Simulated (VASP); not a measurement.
# NaH17O9 in VASP: notebook, part 2 of 2

VASP 6.6.1. The steps go on from the part before.

## (3) Single point, PBE+D3(BJ)

File INCAR:

```
SYSTEM = NaH17O9
ALGO = Normal
EDIFF = 1E-6
ENCUT = 520
GGA = PE
GGA_COMPAT = .False.
ISIF = 2
ISMEAR = -1
IVDW = 12
LASPH = .True.
LCHARG = .False.
LREAL = .False.
LWAVE = .False.
NBANDS = 58
NELM = 120
PREC = Accurate
SIGMA = 0.05
```

File KPOINTS:

```
k-points
0
Gamma
  1 1 1
  0 0 0
```

File POSCAR:

```
NaH17O9
1.0
    7.1738770000      0.0000000000      0.0000000000
    0.0000000000      7.1738770000      0.0000000000
    0.0000000000      0.0000000000      7.1738770000
O H Na
9 17 1
Direct
    0.8226932243      0.5981284597      0.6178946196
    0.1204927266      0.7104387209      0.1428795057
    0.6734573230      0.9288840609      0.8846123233
   -0.1104284336      0.8683031504      0.3932601577
    0.1923367239      0.4714605506      0.6151067268
    0.6721470134      0.1701311578      0.2006864628
    1.1856489873      0.0964471512      0.8479097146
    0.3794740278      0.3536163221      1.0437591835
    0.3671654811      0.7884718403      0.8737534809
    0.8344163135      0.6960671336      0.5140595525
    0.7386940144      0.4983497766      0.5803277642
    0.2220277822      0.7669074895      0.0648324469
    0.1681796329      0.5906987254      0.1731142031
    0.5421893908      0.8535830765      0.8696970968
    0.6624033281      1.0236305975      0.7872312280
   -0.0130891567      0.8442993935      0.3067518442
   -0.2010349494      0.9645412097      0.3478732630
    0.0648882048      0.5242353612      0.5907544832
    0.1987349379      0.3349513798      0.6098654884
    0.5790313940      0.2615182836      0.1795681749
    0.6738197491      0.0830234474      0.0899653005
    1.2520008358     -0.0341098683      0.8376363297
    1.0745375199      0.0710076295      0.7844154562
    0.3656182006      0.4641980898      0.9672594052
    0.2866371977      0.2620619227      0.9981353179
    0.3326234894      0.7010295827      0.7723717594
    0.9130488298      0.6943107611      0.8987748187
```

Potentials or basis: VASP PAW PBE potentials, release 64 (O, H, Na_pv).

On the command line:

```sh
cat potpaw_PBE.64/O/POTCAR potpaw_PBE.64/H/POTCAR potpaw_PBE.64/Na_pv/POTCAR > POTCAR
mpirun -np 1 vasp_gam > vasp.out
```

OUTCAR:

```text
SYSTEM = NaH17O9
   EDIFF = 1E-6
   ENCUT = 520
   GGA = PE
   ISIF = 2
   ISMEAR = -1
   IVDW = 12
   LASPH = .True.
   LREAL = .False.
   NELM = 120
   PREC = Accurate
 IVDW          = 12

 ion  position               nearest neighbor table
   1  0.823  0.598  0.618-  11 0.97  10 1.03  27 2.23
   2  0.120  0.710  0.143-  13 0.95  12 1.00  27 2.30
   3  0.673  0.929  0.885-  15 0.98  14 1.09
   4  0.890  0.868  0.393-  16 0.95  17 1.00
   5  0.192  0.471  0.615-  19 0.98  18 1.00
   6  0.672  0.170  0.201-  20 0.95  21 1.01
   7  0.186  0.096  0.848-  23 0.94  22 1.05
   8  0.379  0.354  0.044-  24 0.97  25 0.99
   9  0.367  0.788  0.874-  26 0.99  14 1.34
  10  0.834  0.696  0.514-   1 1.03
  11  0.739  0.498  0.580-   1 0.97
  12  0.222  0.767  0.065-   2 1.00
  13  0.168  0.591  0.173-   2 0.95
  14  0.542  0.854  0.870-   3 1.09   9 1.34
  15  0.662  0.024  0.787-   3 0.98
  16  0.987  0.844  0.307-   4 0.95
  17  0.799  0.965  0.348-   4 1.00
  18  0.065  0.524  0.591-   5 1.00
  19  0.199  0.335  0.610-   5 0.98
  20  0.579  0.262  0.180-   6 0.95
  21  0.674  0.083  0.090-   6 1.01
[... 221 lines left out ...]
 Fermi energy:        -2.5096469560

 k-point     1 :       0.0000    0.0000    0.0000
  band No.  band energies     occupation
      1     -25.5419      2.00000
      2     -25.4712      2.00000
      3     -25.4341      2.00000
      4     -23.3254      2.00000
      5     -23.0765      2.00000
      6     -22.6490      2.00000
[... 43 lines left out ...]
     50       5.3147      0.00000
     51       5.5243      0.00000
 [bands above 51 left out]

------------------------ aborting loop because EDIFF is reached ----------------------------------------

 Edisp (eV)   -0.83472

 E8    (eV) :    -0.2033

  FORCE on cell =-STRESS in cart. coord.  units (eV):
  Direction    XX          YY          ZZ          XY          YZ          ZX
  --------------------------------------------------------------------------------------
  -------------------------------------------------------------------------------------
  Total       2.23953    -2.76518    -0.45004     0.48868    -0.82929    -0.04182
  in kB       9.71865   -11.99976    -1.95301     2.12069    -3.59879    -0.18149
  external pressure =       -1.41 kB  Pullay stress =        0.00 kB

 VOLUME and BASIS-vectors are now :
 -----------------------------------------------------------------------------
  energy-cutoff  :      520.00
  volume of cell :      369.20
      direct lattice vectors                 reciprocal lattice vectors
     7.173877000  0.000000000  0.000000000     0.139394640  0.000000000  0.000000000
     0.000000000  7.173877000  0.000000000     0.000000000  0.139394640  0.000000000
     0.000000000  0.000000000  7.173877000     0.000000000  0.000000000  0.139394640

 POSITION                                       TOTAL-FORCE (eV/Angst)
 -----------------------------------------------------------------------------------
      5.90190      4.29090      4.43270         0.178997     -0.141340     -0.312179
      0.86440      5.09660      1.02500        -0.569234      1.217526     -0.339622
      4.83130      6.66370      6.34610         0.559423      0.282825     -0.172049
      6.38168      6.22910      2.82120        -2.013667      0.912913      1.401158
      1.37980      3.38220      4.41270         0.007999      0.685990      0.005988
      4.82190      1.22050      1.43970         1.884302     -1.966007      0.192538
[... 19 lines left out ...]
      2.38620      5.02910      5.54090         0.325703      0.312853      0.420905
      6.55010      4.98090      6.44770        -0.320280      0.263664      0.127694
 -----------------------------------------------------------------------------------
    total drift:                               -0.002423      0.000717     -0.001562

  FREE ENERGIE OF THE ION-ELECTRON SYSTEM (eV)
  ---------------------------------------------------
  free  energy   TOTEN  =      -130.9367628830 eV

  energy  without entropy=     -130.9367628830  energy(sigma->0) =     -130.93676288
```

OSZICAR:

```text
N       E                     dE             d eps       ncg     rms          rms(c)
DAV:   1     0.782381039414E+03    0.78238E+03   -0.40468E+04   116   0.124E+03
DAV:   2    -0.405085752585E+02   -0.82289E+03   -0.78000E+03   148   0.323E+02
DAV:   3    -0.142538695804E+03   -0.10203E+03   -0.10127E+03   142   0.129E+02
DAV:   4    -0.145299095464E+03   -0.27604E+01   -0.27473E+01   144   0.253E+01
DAV:   5    -0.145369483278E+03   -0.70388E-01   -0.70303E-01   136   0.378E+00    0.227E+01
DAV:   6    -0.130739847732E+03    0.14630E+02   -0.48863E+01   144   0.292E+01    0.831E+00
DAV:   7    -0.130361164380E+03    0.37868E+00   -0.19047E+00   128   0.556E+00    0.530E+00
DAV:   8    -0.130092620588E+03    0.26854E+00   -0.51813E-01   152   0.361E+00    0.751E-01
DAV:   9    -0.130090996040E+03    0.16245E-02   -0.58003E-02   144   0.105E+00    0.392E-01
DAV:  10    -0.130101042996E+03   -0.10047E-01   -0.11584E-02   120   0.487E-01    0.167E-01
DAV:  11    -0.130102259546E+03   -0.12166E-02   -0.15867E-03   120   0.265E-01    0.100E-01
DAV:  12    -0.130102123831E+03    0.13571E-03   -0.18435E-03   144   0.228E-01    0.452E-02
DAV:  13    -0.130102075899E+03    0.47933E-04   -0.25087E-04   144   0.901E-02    0.202E-02
DAV:  14    -0.130102049405E+03    0.26494E-04   -0.11055E-04   120   0.519E-02    0.189E-02
DAV:  15    -0.130102040535E+03    0.88700E-05   -0.34326E-05   160   0.377E-02    0.493E-03
DAV:  16    -0.130102040840E+03   -0.30528E-06   -0.86636E-06   128   0.134E-02
   1 F= -.13093676E+03 E0= -.13093676E+03  d E =-.303689E-10
```

Run time: 48 s. Hardware: 1 thread of Intel Xeon 8481C, shared host; peak memory 0.4 GiB.

What came out:

```
Free energy                : -130.9368 eV
Pressure                   : -0.1 GPa
Largest force              : 2.730 eV/Å
Dispersion energy per atom : -0.031 eV
```

Forces in eV/Å, atoms in the order of the input:
```
O    0.179 -0.141 -0.312
O   -0.569  1.218 -0.340
O    0.559  0.283 -0.172
O   -2.014  0.913  1.401
O    0.008  0.686  0.006
O    1.884 -1.966  0.193
O    1.510 -0.574  0.366
O   -0.299  0.122  0.483
O   -0.973 -0.833 -0.534
H   -0.307 -0.087  0.189
H    0.095  0.267 -0.159
H    0.334 -0.149 -0.353
H    0.587 -1.307  0.546
H   -0.055  0.190  0.221
H    0.157 -0.215  0.219
H    1.114 -0.268 -1.376
H    0.717 -0.413 -0.007
H    0.541 -1.197  0.098
H   -0.502  0.485  0.114
H   -1.341  0.799 -0.603
H   -0.325  0.694  0.418
H    0.444  0.589  0.504
H   -2.009  0.080 -0.889
H    0.046  0.165 -0.274
H    0.214  0.082 -0.285
H    0.326  0.313  0.421
Na  -0.320  0.264  0.128
```

Caveat: the k points lie up to 0.88 Å⁻¹ apart, too coarse for converged energies, forces and pressures.
